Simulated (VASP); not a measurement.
**Li: relaxation of cell and atoms with PBE**

Li:

```
CELL_PARAMETERS angstrom
2.57085 -2.78435 0.00000
2.57085 2.78435 0.00000
0.00000 0.00000 4.84106
ATOMIC_POSITIONS crystal
Li 0.72914 0.27086 0.50000
Li 0.27086 0.72914 0.50000
Li 0.00000 0.00000 0.00000
```

The cell was generated, and may not be a known phase.

```json
{
  "Program": "VASP 6.6.1",
  "Task": "relaxation of cell and atoms",
  "Functional": "PBE",
  "Potentials or basis": "VASP PAW PBE potentials, release 64 (Li_sv)",
  "Cutoff": "600 eV",
  "k mesh": "12 × 12 × 10",
  "Occupations": "gaussian, width 0.1 eV",
  "Spin": "no spin polarisation",
  "Dipole correction": "no",
  "Further INCAR settings": "ALGO = Fast; EDIFF = 1e-06; IBRION = 2; EDIFFG = -0.01; NSW = 100; ISIF = 3"
}
```

* Relaxed volume: 18.59 Å³/atom
* Relaxed cell: a = 4.457 Å, b = 4.457 Å, c = 2.996 Å, α = 90.00°, β = 90.00°, γ = 110.51°
* Space group after relaxing (to 0.1 Å): Cmmm (No. 65)
* Pressure after relaxing: 0.0 GPa
* Largest force after relaxing: 0.003 eV/Å
* Band gap on the k mesh: zero (an odd number of electrons rules out a gap without spin polarisation)

Forces in eV/Å, atoms in the order of the input:
```
Li   0.000 -0.003  0.000
Li   0.000  0.003  0.000
Li   0.000  0.000  0.000
```

Stress tensor (GPa, compression positive):
```
-0.04  0.00  0.00
 0.00  0.08  0.00
 0.00  0.00 -0.07
```

Final structure:
```
Li
1.0
     2.54046   -3.66264    0.00000
     2.54046    3.66264    0.00000
     0.00000    0.00000    2.99617
Li
3
Direct
  0.67011 0.32989 0.50000
  0.32989 0.67011 0.50000
  0.00000 0.00000 0.00000
```

Levels at points of the mesh, in eV from the Fermi level:
```tsv
k point	band 2	band 3	band 4	band 5	band 6	band 7
(0.00, 0.00, 0.00)	-46.56	-46.34	-3.66	2.19	2.39	2.87
(0.50, 0.00, 0.00)	-46.57	-46.34	-2.11	-2.07	0.90	4.48
(0.50, 0.50, 0.00)	-46.58	-46.34	-1.65	-1.60	-0.47	2.74
(0.00, 0.00, 0.50)	-46.56	-46.34	-0.93	-0.27	5.21	5.28
(0.50, 0.00, 0.50)	-46.56	-46.34	0.19	0.30	1.80	2.68
(0.50, 0.50, 0.50)	-46.57	-46.34	0.57	0.64	2.09	3.09
```

Run time: 21 min on 1 thread of Intel(R) Xeon(R) 6975P-C (Granite Rapids) (shared host), peak memory 0.32 GiB.

Caveat: the cutoff is under 1.25 times the usual one of these potentials, so pressure, stress and relaxed cells hold a basis-set (Pulay) error; the volume moved by over 15 % at a fixed basis, so the end points are rough.
